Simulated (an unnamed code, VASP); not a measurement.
**TaCuTe2 in VASP and in the unnamed code**

```
Ta Cu Te
1.0
     3.66314    0.00000    0.00000
    -1.83157    3.17237    0.00000
     0.00000    0.00000   14.90254
Ta Cu Te
2 2 4
Direct
  0.66667 0.33333 0.12911
  0.33333 0.66667 0.62911
  0.66667 0.33333 0.37042
  0.33333 0.66667 0.87042
  0.00000 0.00000 0.99976
  0.33333 0.66667 0.25420
  0.00000 0.00000 0.49976
  0.66667 0.33333 0.75420
```

Alike in both runs: functional PBE; k mesh 6 × 6 × 2; occupations gaussian, width 0.1 eV; no spin polarisation.

The unnamed code relaxed the structure, and its values are those at the end. VASP's run is a single point on that final structure, the one shown.

```csv
,VASP,unnamed code
version,VASP 6.6.1,unnamed code
potentials or method,"VASP PAW PBE potentials, release 64 (Ta_pv, Cu, Te)","scalar-relativistic, plane waves, PAW"
plane-wave cutoff (eV),600,420
valence electrons in the cell,68,128
```

```csv
,VASP,unnamed code,unnamed code less VASP
gap on the k mesh at the Fermi level (eV),0.05,0.05,-0.004
least direct gap on the mesh (eV),0.14,0.13,-0.012
pressure (GPa),0.0,-0.1,-0.06
rms of the force components (eV/Å),0.009,0.012,+0.0026
```

With one functional, cell and mesh, what is left measures potentials, basis and numerics. VASP's potentials hold 68 valence electrons a cell and the unnamed code's 128, so a difference there can come from the potentials and not from the codes.

Neither program's run includes spin-orbit coupling.

Run times:

|  | VASP | unnamed code |
| --- | --- | --- |
| wall time | not given | 126 s |
| run on | 1 core | 1 thread |
| processor | Intel Xeon 8259CL | Arm Neoverse V2 |
| launch command | `mpirun -np 1 vasp_std > vasp.out` | `dft run input.yaml --threads 1 --pin off --max-ram 2560MiB --backend cpu --events-out ev --progress --plain --runs-dir out` |

Each run was timed once on a shared host, so it is rough. The unnamed code's time covers its whole relaxation, of 6 steps. The unnamed code was a development build.
